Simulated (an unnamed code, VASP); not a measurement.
## HfN: VASP beside the unnamed code

```xyz
2
Lattice="0.0000 2.2787 2.2340 2.2787 0.0000 2.2340 2.2787 2.2787 0.0000" Properties=species:S:1:pos:R:3 pbc="T T T"
Hf    0.0036    0.0000    0.0000
N     2.2328    2.2787    2.2340
```

Change from the starting cell: mode 4 frozen in at -0.045 Å, equal normal strain along x and y +0.0200.

Alike in both runs: task single point; functional LDA; k mesh 18 × 18 × 18; occupations gaussian, width 0.15 eV; no spin polarisation.

|  | VASP | unnamed code |
| --- | --- | --- |
| version | VASP 6.6.1 | unnamed code |
| potentials or method | VASP PAW LDA potentials, release 64 (Hf_pv, N), cutoff 520 eV | scalar-relativistic, plane waves, PAW |
| valence electrons in the cell | 15 | 31 |

|  | VASP | unnamed code | unnamed code less VASP |
| --- | --- | --- | --- |
| gap on the k mesh at the Fermi level (eV) | none | none | - |
| pressure (GPa) | -11.6 | -10.4 | +1.22 |
| traceless stress, the component that is largest in VASP (GPa) | 5.80 | 5.79 | -0.009 |
| rms of the force components (eV/Å) | 0.290 | 0.287 | -0.0027 |

LDA's correlation is that of Perdew and Zunger in VASP and of Perdew and Wang (1992) in the unnamed code. Atom by atom the forces differ by 0.003 eV/Å (rms over components). A gap of «none» marks a metal or a gap that the smearing closes. VASP's potentials hold 15 valence electrons a cell and the unnamed code's 31, so a difference there can come from the potentials and not from the codes.

Neither program's run includes spin-orbit coupling.

Run times:

|  | VASP | unnamed code |
| --- | --- | --- |
| wall time | not given | 87 s |
| run on | 1 core | 1 thread |
| processor | AMD EPYC 7R13 | Arm Neoverse N1 |
| launch command | `mpirun -np 1 vasp_std > vasp.out` | `dft run input.yaml --threads 1 --pin off --max-ram 2048MiB --backend cpu --events-out ev --progress --plain --runs-dir out` |

Each run was timed once on a host shared with other jobs, which can slow it. A run may also have computed things that aren't shown. The unnamed code was a development build.
